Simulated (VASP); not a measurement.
# Si48C47 (a cell with a defect) in VASP: a series of runs

Si48C47 (a cell with a defect) is run at these levels: PBEsol; tasks: single point.

Program: VASP 6.6.1. These are calculated values, not measurements. Logs are shortened: lines on timing, memory, paths and dates and some standing lists are left out, and cuts for length are marked.

## 1. The cell of the first run

The cell holds a defect, 95 atoms: a = 9.234 Å, b = 10.663 Å, c = 10.076 Å, α = 90.00°, β = 90.00°, γ = 90.00°.

## 2. Single point, PBEsol, collinear spin

The input, INCAR:

```
ALGO = Normal ; EDIFF = 1E-6
ENCUT = 520 ; GGA = PS
GGA_COMPAT = False ; ISIF = 2
ISMEAR = -1 ; ISPIN = 2
ISYM = -1 ; KPAR = 1
LASPH = True ; LCHARG = True
LELF = True ; LORBIT = 11
LREAL = Auto ; LVHAR = True
LWAVE = False ; MAGMOM = 0 0 0 0 0 0.25 0.25 0 0 0.25 0 0 0 0 0 0 0 0.25 0 0 0 0 0 0 0 0 0 0 0 0 0 0 0 0 0 0 0 0 0 0 0 0 0 0 0 0 0 0 0 0 0 0 0 0 0 0 0 0 0 0 0 0 0 0 0 0 0 0 0 0 0 0 0 0 0 0 0 0 0 0 0 0 0 0 0 0 0 0 0 0 0 0 0 0 0
NBANDS = 247 ; NELECT = 381.0
NELM = 200 ; PREC = Accurate
SIGMA = 0.05
```

The input, KPOINTS:

```
explicit points
1
Reciprocal
  0.25000000   0.25000000   0.25000000 1
```

The input, POSCAR:

```
Si48C47
1.0
    9.2342040000      0.0000000000      0.0000000000
    0.0000000000     10.6627400000      0.0000000000
    0.0000000000      0.0000000000     10.0759470000
Si C
48 47
Direct
    0.0003300000      0.0001160000      0.4995980000
    0.3343500000      0.0009090000      0.4994740000
    0.1678390000      0.2507080000      0.4991220000
    0.0005360000      0.4999180000      0.4993670000
    0.6662480000      0.0010900000      0.4995220000
    0.5000330000      0.2601380000      0.4981390000
    0.3439800000      0.4946310000      0.4977600000
    0.1676540000      0.7486900000      0.4994180000
    0.8325970000      0.2507790000      0.4991800000
    0.6571390000      0.4950620000      0.4981230000
    0.5003450000      0.7489010000      0.4991460000
    0.8331440000      0.7489180000      0.4994760000
    0.0000550000      0.1671020000      0.2502570000
    0.3336890000      0.1669750000      0.2504590000
    0.1669850000      0.4169540000      0.2504720000
    0.0001430000      0.6664750000      0.2498200000
    0.6664680000      0.1671140000      0.2505140000
    0.4998530000      0.4169260000      0.2568330000
    0.3335000000      0.6663260000      0.2502820000
    0.1668550000      0.9166560000      0.2502260000
    0.8330590000      0.4169530000      0.2505890000
    0.6667760000      0.6664260000      0.2503790000
    0.5001370000      0.9166320000      0.2500700000
    0.8333940000      0.9167110000      0.2502370000
    0.1669220000      0.0836620000      0.7495430000
    0.0001190000      0.3334560000      0.7494170000
    0.5001190000      0.0839570000      0.7492190000
    0.3339790000      0.3336990000      0.7498400000
    0.1672260000      0.5828720000      0.7488460000
    0.0001450000      0.8331930000      0.7494360000
    0.8333000000      0.0836710000      0.7495630000
    0.6661920000      0.3337070000      0.7499060000
    0.5001310000      0.5826860000      0.7497520000
    0.3336080000      0.8332940000      0.7494590000
    0.8331330000      0.5829810000      0.7491070000
    0.6666450000      0.8333290000      0.7494690000
    0.0001170000      0.0001050000      0.9998110000
    0.3336160000      0.0000230000      0.9998240000
    0.1668410000      0.2502640000      0.9999820000
    0.0000860000      0.5002450000      0.9997600000
    0.6666030000      0.0000680000      0.9998700000
    0.5000580000      0.2504880000      0.0004690000
    0.3336860000      0.4999390000      0.0002130000
    0.1667720000      0.7497920000      0.9996860000
    0.8333270000      0.2502730000      0.0000220000
    0.6663670000      0.4998980000      0.0004370000
    0.5001180000      0.7498250000      0.9998870000
    0.8335080000      0.7498300000      0.9997300000
    0.0001700000      0.0002080000      0.1873470000
    0.3334180000      0.9999920000      0.1872210000
    0.1668270000      0.2500950000      0.1870850000
    0.0000500000      0.4999040000      0.1870640000
    0.6669020000      0.0000800000      0.1872750000
    0.5000950000      0.2498670000      0.1875460000
    0.3330710000      0.5002710000      0.1871320000
    0.1668400000      0.7501610000      0.1871170000
    0.8334340000      0.2501280000      0.1871280000
    0.6670650000      0.5002640000      0.1875020000
    0.5001710000      0.7500240000      0.1870290000
    0.8336000000      0.7502020000      0.1871520000
    0.0000660000      0.0000600000      0.6872700000
    0.3334370000      0.0001010000      0.6870990000
    0.1669320000      0.2501890000      0.6870700000
    0.0001820000      0.5000000000      0.6868720000
    0.6667000000      0.0000920000      0.6871050000
    0.5000140000      0.2502520000      0.6884180000
    0.3337880000      0.4998130000      0.6880480000
    0.1668140000      0.7499140000      0.6870060000
    0.8331080000      0.2502270000      0.6871200000
    0.6665890000      0.4999270000      0.6883720000
    0.5000710000      0.7497540000      0.6870630000
    0.8333360000      0.7499260000      0.6870350000
    0.0001340000      0.1668940000      0.4382170000
    0.3339350000      0.1669700000      0.4376530000
    0.1676860000      0.4169350000      0.4376130000
    0.0004210000      0.6664920000      0.4376960000
    0.6663850000      0.1672920000      0.4377310000
    0.3339560000      0.6658630000      0.4375250000
    0.1671270000      0.9164190000      0.4381730000
    0.8331710000      0.4169600000      0.4378180000
    0.6668620000      0.6662030000      0.4376110000
    0.5002930000      0.9164940000      0.4380080000
    0.8335260000      0.9165610000      0.4381840000
    0.1668080000      0.0834120000      0.9377460000
    0.0000900000      0.3334320000      0.9376390000
    0.5000930000      0.0831280000      0.9378550000
    0.3333310000      0.3333460000      0.9382270000
    0.1665570000      0.5834960000      0.9374090000
    0.0001300000      0.8334720000      0.9376010000
    0.8334220000      0.0834390000      0.9377800000
    0.6668450000      0.3333470000      0.9383190000
    0.5001070000      0.5834370000      0.9381400000
    0.3334260000      0.8333170000      0.9376190000
    0.8336030000      0.5834690000      0.9376760000
    0.6668450000      0.8333460000      0.9376670000
```

Potentials or basis: VASP PAW PBE potentials, release 64 (Si, C).

The run is started by

```console
> cat potpaw_PBE.64/Si/POTCAR potpaw_PBE.64/C/POTCAR > POTCAR
> mpirun -np 4 vasp_std > vasp.out
```

OUTCAR:

```text
EDIFF = 1E-6
   ENCUT = 520
   GGA = PS
   ISIF = 2
   ISMEAR = -1
   ISPIN = 2
   ISYM = -1
   LASPH = True
   LORBIT = 11
   LREAL = Auto
   NELECT = 381.0
   NELM = 200
   PREC = Accurate

 ion  position               nearest neighbor table
   1  0.000  0.000  0.500-  73 1.88  83 1.88  79 1.88  61 1.89  20 3.08  24 3.08  13 3.08  25 3.08
                            30 3.08   2 3.08  31 3.08   5 3.08   3 3.09   9 3.09  12 3.09   8 3.09
   2  0.334  0.001  0.499-  74 1.88  82 1.88  62 1.89  79 1.89   5 3.06  14 3.07   3 3.08  27 3.08
                            23 3.08  20 3.08   1 3.08  25 3.09  34 3.09  11 3.09   8 3.10
   3  0.168  0.251  0.499-  75 1.88  74 1.88  73 1.89  63 1.89   7 3.07  15 3.07   6 3.07  14 3.07
                             4 3.07   2 3.08  13 3.08  28 3.09   1 3.09  26 3.09  25 3.09   9 3.10
   4  0.001  0.500  0.499-  76 1.88  75 1.88  80 1.89  64 1.89   8 3.07  15 3.07  12 3.07   3 3.07
                            21 3.08   9 3.08  29 3.08  16 3.08  26 3.08  35 3.08
   5  0.666  0.001  0.500-  77 1.88  82 1.88  65 1.89  83 1.89   2 3.06  17 3.07   9 3.07  27 3.08
                            23 3.08  24 3.08  31 3.08   1 3.08  36 3.09  11 3.09  12 3.10
   6  0.500  0.260  0.498-  66 1.92  77 1.93  74 1.93   7 2.89  10 2.89  18 2.95  28 3.07  32 3.07
                             3 3.07   9 3.07  17 3.09  14 3.09
   7  0.344  0.495  0.498-  67 1.92  75 1.92  78 1.93   6 2.89  10 2.89  18 2.94  28 3.07  33 3.07
                             3 3.07  11 3.07  15 3.09  19 3.09
   8  0.168  0.749  0.499-  78 1.88  76 1.88  68 1.89  79 1.89   4 3.07  19 3.07  11 3.07  29 3.07
                            16 3.08  34 3.08  20 3.08  12 3.09  30 3.09   1 3.09   2 3.10
   9  0.833  0.251  0.499-  80 1.88  77 1.88  73 1.89  69 1.89  10 3.07  21 3.07  17 3.07   6 3.07
                             5 3.07   4 3.08  13 3.08  32 3.09  26 3.09  31 3.09   1 3.09   3 3.10
  10  0.657  0.495  0.498-  70 1.92  80 1.92  81 1.93   7 2.89   6 2.89  18 2.95  32 3.07  33 3.07
                             9 3.07  11 3.07  21 3.09  22 3.09
  11  0.500  0.749  0.499-  81 1.88  78 1.88  82 1.89  71 1.89  22 3.07  10 3.07   7 3.07  19 3.07
                             8 3.07  12 3.07  23 3.08  33 3.08  36 3.09  34 3.09   2 3.09   5 3.09
  12  0.833  0.749  0.499-  81 1.88  76 1.88  72 1.89  83 1.89  22 3.07   4 3.07  11 3.07  35 3.08
                            16 3.08  24 3.08  36 3.09  30 3.09   8 3.09   1 3.09   5 3.10
  13  0.000  0.167  0.250-  57 1.89  51 1.89  49 1.89  73 1.89  15 3.08  21 3.08   9 3.08   1 3.08
[... 116 lines left out ...]
  94  0.834  0.583  0.938-  48 1.88  40 1.88  46 1.89  35 1.90
  95  0.667  0.833  0.938-  48 1.88  41 1.88  47 1.89  36 1.90

IMPORTANT INFORMATION: All symmetrisations will be switched off!
NOSYMM: (Re-)initialisation of all symmetry stuff for point group C_1.

----------------------------------------------------------------------------------------

                                     Primitive cell

  volume of cell :     992.0971

  direct lattice vectors                    reciprocal lattice vectors
     9.234204000  0.000000000  0.000000000     0.108293037  0.000000000  0.000000000
     0.000000000 10.662740000  0.000000000     0.000000000  0.093784524  0.000000000
     0.000000000  0.000000000 10.075947000     0.000000000  0.000000000  0.099246254

  length of vectors
     9.234204000 10.662740000 10.075947000     0.108293037  0.093784524  0.099246254

  position of ions in fractional coordinates (direct lattice)
     0.000330000  0.000116000  0.499598000
     0.334350000  0.000909000  0.499474000
     0.167839000  0.250708000  0.499122000
     0.000536000  0.499918000  0.499367000
     0.666248000  0.001090000  0.499522000
     0.500033000  0.260138000  0.498139000
[... 87 lines left out ...]
     0.833603000  0.583469000  0.937676000
     0.666845000  0.833346000  0.937667000

  ion indices of the primitive-cell ions
   primitive index   ion index
                 1           1
[... 153 lines left out ...]
[... 14 lines left out ...]
  ---------------------------------------------------
  free energy    TOTEN  =      -739.90179697 eV

  energy without entropy =     -739.87783284  energy(sigma->0) =     -739.88981491

 E-fermi :   9.8829     XC(G=0): -11.4896

 val. band max:        9.7209468346   @ k =   0.2500   0.2500   0.2500
 cond. band min:      10.0232323348   @ k =   0.2500   0.2500   0.2500
 fundamental gap:      0.3022855002
 Fermi energy:         9.8829378215

 spin component 1

 k-point     1 :       0.2500    0.2500    0.2500
  band No.  band energies     occupation
      1      -7.1972      1.00000
      2      -6.6657      1.00000
      3      -6.5850      1.00000
      4      -6.4729      1.00000
      5      -6.0600      1.00000
      6      -5.9625      1.00000
[... 194 lines left out ...]
    201      11.6550      0.00000
    202      11.6991      0.00000
 Fermi energy:         9.8829378215

 spin component 2

 k-point     1 :       0.2500    0.2500    0.2500
  band No.  band energies     occupation
      1      -7.1773      1.00000
      2      -6.6459      1.00000
      3      -6.5626      1.00000
      4      -6.4494      1.00000
      5      -6.0363      1.00000
      6      -5.9410      1.00000
[... 194 lines left out ...]
    201      11.7071      0.00000
    202      11.7569      0.00000
 [bands above 202 left out]

------------------------ aborting loop because EDIFF is reached ----------------------------------------

  FORCE on cell =-STRESS in cart. coord.  units (eV):
  Direction    XX          YY          ZZ          XY          YZ          ZX
  --------------------------------------------------------------------------------------
  -------------------------------------------------------------------------------------
  Total        9.6107197     10.5662828     13.9074795      2.2857869      0.0309002      1.6467062
  in kB       15.5207369     17.0639141     22.4597466      3.6914090      0.0499020      2.6593319
  external PRESSURE =      18.3481325 kB  Pullay stress =       0.0000000 kB

 VOLUME and BASIS-vectors are now :
 -----------------------------------------------------------------------------
  energy-cutoff  :      520.00
  volume of cell :      992.10
      direct lattice vectors                 reciprocal lattice vectors
     9.234204000  0.000000000  0.000000000     0.108293037  0.000000000  0.000000000
     0.000000000 10.662740000  0.000000000     0.000000000  0.093784524  0.000000000
     0.000000000  0.000000000 10.075947000     0.000000000  0.000000000  0.099246254

 POSITION                                       TOTAL-FORCE (eV/Angst)
 -----------------------------------------------------------------------------------
      0.00305      0.00124      5.03392        -0.000221     -0.001529      0.007943
      3.08746      0.00969      5.03267         0.003641     -0.003532      0.009839
      1.54986      2.67323      5.02913        -0.001476     -0.001594      0.006614
      0.00495      5.33050      5.03160        -0.001508      0.012932      0.010509
      6.15227      0.01162      5.03316        -0.009198     -0.007282      0.010516
      4.61741      2.77378      5.01922        -0.017292      0.032421      0.032301
[... 87 lines left out ...]
      7.69766      6.22138      9.44797         0.008403      0.006313     -0.007105
      6.15778      8.88575      9.44788         0.004426      0.002712      0.001988
 -----------------------------------------------------------------------------------
    total drift:                                0.020527     -0.020123     -0.001511

  FREE ENERGIE OF THE ION-ELECTRON SYSTEM (eV)
  ---------------------------------------------------
  free  energy   TOTEN  =      -739.9017969734 eV

  energy  without entropy=     -739.8778328413  energy(sigma->0) =     -739.88981491

 total charge

# of ion       s       p       d       tot
------------------------------------------
    1        0.711   0.973   0.000   1.684
    2        0.711   0.971   0.000   1.682
    3        0.712   0.972   0.000   1.684
    4        0.713   0.968   0.000   1.681
    5        0.711   0.970   0.000   1.682
    6        0.730   0.883   0.000   1.613
[... 87 lines left out ...]
   94        0.835   1.699   0.000   2.534
   95        0.834   1.701   0.000   2.535
--------------------------------------------------
tot         73.416 126.137   0.000 199.552

 magnetization (x)

# of ion       s       p       d       tot
------------------------------------------
    1        0.001   0.002   0.000   0.002
    2        0.003   0.006   0.000   0.010
    3        0.000   0.001   0.000   0.001
    4        0.007   0.013   0.000   0.020
    5        0.003   0.006   0.000   0.009
    6        0.050   0.112   0.000   0.162
[... 87 lines left out ...]
   94        0.003   0.010   0.000   0.013
   95        0.000   0.000   0.000   0.000
--------------------------------------------------
tot          0.322   0.890   0.000   1.212
```

Wall time 2.7 min (4 MPI ranks of Intel Xeon 6975P-C (Granite Rapids), shared host); peak memory 0.5 GiB.

What came out:

```yaml
Free_energy: -739.9018 eV
Largest_force: 0.049 eV/Å
Net_moment: 2.89 μB per cell
Site_moments: Si +0.00, +0.01, +0.02, +0.16, +0.17, -0.00, +0.15 (each value once); C +0.00, +0.03, -0.00, +0.04, +0.01 (each value once) μB
Valence_electrons_inside_the_program's_atomic_spheres: Si 1.68, 1.61, 1.69, 1.63 (each value once); C 2.53, 2.52, 2.54 (each value once)
```

Forces on the atoms (eV/Å):
```
Si   0.000 -0.002  0.008
Si   0.004 -0.004  0.010
Si  -0.001 -0.002  0.007
Si  -0.002  0.013  0.011
Si  -0.009 -0.007  0.011
Si  -0.017  0.032  0.032
Si   0.019 -0.020  0.033
Si  -0.010 -0.004  0.013
Si   0.002  0.000  0.010
Si  -0.028  0.001  0.034
Si   0.003  0.005  0.006
Si  -0.003 -0.008  0.011
Si   0.003  0.000 -0.009
Si   0.016  0.008 -0.005
Si   0.014  0.003 -0.006
Si   0.003 -0.002 -0.001
Si  -0.022  0.008 -0.010
Si  -0.004 -0.004 -0.021
Si   0.007 -0.014 -0.008
Si   0.001  0.000 -0.009
Si  -0.010  0.008 -0.009
Si  -0.009 -0.013 -0.004
Si  -0.002  0.000 -0.005
Si   0.000  0.002 -0.009
Si   0.000 -0.001  0.001
Si   0.003  0.005  0.003
Si  -0.001  0.008  0.000
Si   0.006  0.005  0.004
Si   0.006 -0.002 -0.001
Si   0.001  0.000  0.002
Si   0.000 -0.003 -0.001
Si  -0.008  0.007  0.006
Si   0.001  0.002  0.007
Si   0.006 -0.002  0.003
Si  -0.008 -0.005  0.002
Si  -0.008 -0.004  0.002
Si   0.001 -0.002  0.001
Si   0.000 -0.001  0.003
Si   0.005  0.000 -0.002
Si  -0.002  0.007  0.000
Si  -0.003 -0.001  0.003
Si  -0.001  0.000  0.015
Si  -0.002  0.001  0.015
Si   0.002 -0.001  0.001
Si  -0.007 -0.001 -0.001
Si   0.000  0.003  0.013
Si  -0.001 -0.003 -0.004
Si  -0.003 -0.005  0.001
C   -0.003  0.002 -0.002
C   -0.001  0.003  0.000
C   -0.008  0.002  0.008
C   -0.004 -0.006 -0.003
C    0.003  0.000 -0.001
C    0.005 -0.016 -0.020
C   -0.014  0.010 -0.015
C   -0.005  0.003  0.001
C    0.008  0.000  0.008
C    0.015  0.006 -0.014
C    0.000  0.008  0.001
C    0.006  0.000  0.002
C   -0.002  0.005 -0.006
C    0.001  0.003 -0.004
C   -0.003 -0.002  0.000
C   -0.001 -0.006 -0.007
C    0.000  0.003 -0.001
C    0.003 -0.016 -0.008
C   -0.008 -0.001 -0.008
C    0.000 -0.001 -0.004
C    0.003 -0.003  0.005
C    0.017  0.006  0.003
C    0.001 -0.002 -0.007
C    0.002  0.004  0.001
C    0.000  0.009  0.000
C    0.001  0.014 -0.007
C    0.021 -0.008 -0.007
C    0.003  0.005 -0.004
C   -0.003  0.032 -0.011
C    0.027 -0.029 -0.009
C    0.011  0.000  0.000
C   -0.015 -0.014 -0.008
C   -0.011 -0.012 -0.007
C    0.000  0.008  0.000
C   -0.006  0.010  0.000
C    0.004  0.001 -0.002
C   -0.001 -0.010  0.001
C   -0.001 -0.014 -0.006
C   -0.005 -0.004 -0.008
C   -0.003  0.002 -0.002
C    0.001 -0.003  0.004
C   -0.001 -0.001 -0.001
C    0.006 -0.004 -0.008
C    0.002 -0.001 -0.011
C   -0.002  0.000 -0.001
C    0.008  0.006 -0.007
C    0.004  0.003  0.002
```

Caveat: the cell carries a net charge on a neutralising background, which shifts energy and pressure; the cell is charged against a uniform background, so pressure and absolute levels hang on convention; the PAW data sets were made with another functional, which shifts forces and pressure a little.

[end of part 1 of 2]
